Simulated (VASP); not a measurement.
GaAs: single point with PBE+D3(BJ)

System: GaAs, a slab with vacuum.

```xyz
4
Lattice="4.0242 0.0000 0.0000 -2.0121 3.4850 0.0000 0.0000 0.0000 18.6752" Properties=species:S:1:pos:R:3 pbc="T T T"
Ga    0.0000    2.3233    5.0876
Ga    6.0362   -1.1617    9.2852
As    2.0121    1.1617    4.5000
As    4.0242    0.0000    8.6976
```

This cell differs from its parent crystal: layers slid over each other.

- Program: VASP 6.6.1
- Task: single point
- Functional: PBE
- Dispersion: D3(BJ)
- Potentials or basis: VASP PAW PBE potentials, release 64 (Ga_d, As)
- Cutoff: 400 eV
- k mesh: 9 × 9 × 1
- Occupations: gaussian, width 0.05 eV
- Spin: no spin polarisation

```
Largest force              : 0.149 eV/Å
Band gap on the k mesh     : 0.58 eV (least direct gap 0.65 eV)
Dispersion energy per atom : -0.183 eV
```

Forces in eV/Å, atoms in the order of the input:
```
Ga   0.000  0.000  0.129
Ga   0.000  0.000  0.006
As   0.000  0.000  0.014
As   0.000  0.000 -0.149
```

Levels at points of the mesh, in eV from the valence-band top:
```
           k point  band 15  band 16  band 17  band 18  band 19  band 20  band 21  band 22
(0.00, 0.00, 0.00)    -0.75    -0.75    -0.07    -0.07     0.58     1.25     2.77     4.30
```

Run time: 72 s on 1 thread of Intel Xeon 8481C (shared host), peak memory 0.32 GiB.

Caveat: the cell differs from its parent crystal (layers slid over each other); semilocal functionals underestimate gaps, and a narrow one can read as zero.
